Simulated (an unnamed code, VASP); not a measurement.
# Two plane-wave programs on AlGeSbH2

The input INCAR:

```
SYSTEM = AlGeSbH2
  PREC = Accurate
  ENCUT = 550
  EDIFF = 1E-7
  ISMEAR = 0
  SIGMA = 0.15
  LREAL = .False.
  LASPH = .True.
  NELM = 120
  ALGO = Normal
  ISIF = 3
  LWAVE = .False.
  LCHARG = .False.
  GGA = PE
  IBRION = 2
  NSW = 36
  EDIFFG = -0.08
  GGA_COMPAT = .False.
  NELMIN = 4
```

KPOINTS

```
regular mesh
0
Gamma
  3 3 3
  0 0 0
```

File POSCAR:

```
AlGeSbH2
1.0
    4.5346120900      0.0000000000      0.0000000000
   -2.2673060500      3.9270892700      0.0000000000
    0.0000000000      0.0000000000      4.7318448500
Al Ge Sb H
1 1 1 2
Direct
    0.6666666700      0.3333333300      0.0000000000
    0.0000000000      0.0000000000      0.0000000000
    0.3333333300      0.6666666700      0.0000000000
    0.0000000000      0.0000000000      0.6939695500
    0.0000000000      0.0000000000      0.3060304500
```

Input for the unnamed code:

```yaml
crystal:
  lattice:
    - [4.53461209, 0.0, 0.0]
    - [-2.26730605, 3.92708927, 0.0]
    - [0.0, 0.0, 4.73184485]
  atoms:
    - { symbol: Al, position: [0.66666667, 0.33333333, 0.0] }
    - { symbol: Ge, position: [0.0, 0.0, 0.0] }
    - { symbol: Sb, position: [0.33333333, 0.66666667, 0.0] }
    - { symbol: H, position: [0.0, 0.0, 0.69396955] }
    - { symbol: H, position: [0.0, 0.0, 0.30603045] }
basis:
  ecutwfc: 420
kpoints:
  mp_grid: { grid: [3, 3, 3] }
hamiltonian:
  xc: pbe
scf:
  occupations: { method: gaussian, width: 0.15 }
  lower_state_search: "off"
output:
  forces: true
  stress: true
  eigenvalues: true
relax:
  adjacent_minimum: "off"
  f_tol: 0.08
  max_steps: 16
  cell: { stress_tol: 0.8 }
```

Alike in both runs: task relaxation of cell and atoms; functional PBE; k mesh 3 × 3 × 3; occupations gaussian, width 0.15 eV; no spin polarisation.

```csv
,VASP,unnamed code
version,VASP 6.6.1,unnamed code
potentials or method,"VASP PAW PBE potentials, release 64 (Al, Ge_d, Sb_d_GW, H), cutoff 550 eV","scalar-relativistic, plane waves, PAW"
valence electrons in the cell,34,34
```

```tsv
	VASP	unnamed code	unnamed code less VASP
gap on the k mesh at the Fermi level, each at its own relaxed structure (eV)	none	none	-
relaxed volume (Å³/atom)	21.29	22.05	+0.760
relaxed length of the cell vector where the two differ most in proportion (Å)	4.574	4.708	+0.1343
```

A gap of «none» marks a metal or a gap that the smearing closes.

The k mesh is coarse, so the values compare programs but aren't converged. Neither program's run includes spin-orbit coupling. Noted on VASP's run: the volume moved by over 15 %.

Run times:

|  | unnamed code | VASP |
| --- | --- | --- |
| wall time | 25 s | not given |
| run on | 1 thread | 1 core |
| processor | Arm Neoverse V1 | AMD EPYC 7R13 (Zen 3) |
| launch command | `dft run input.yaml --threads 1 --pin off --max-ram 2560MiB --backend cpu --events-out ev --progress --plain --runs-dir out` | `mpirun -np 1 vasp_std > vasp.out` |

Each time is that of a single run on a shared host, so it is rough. The unnamed code's time covers its whole relaxation, of 10 steps. The unnamed code was a development build.
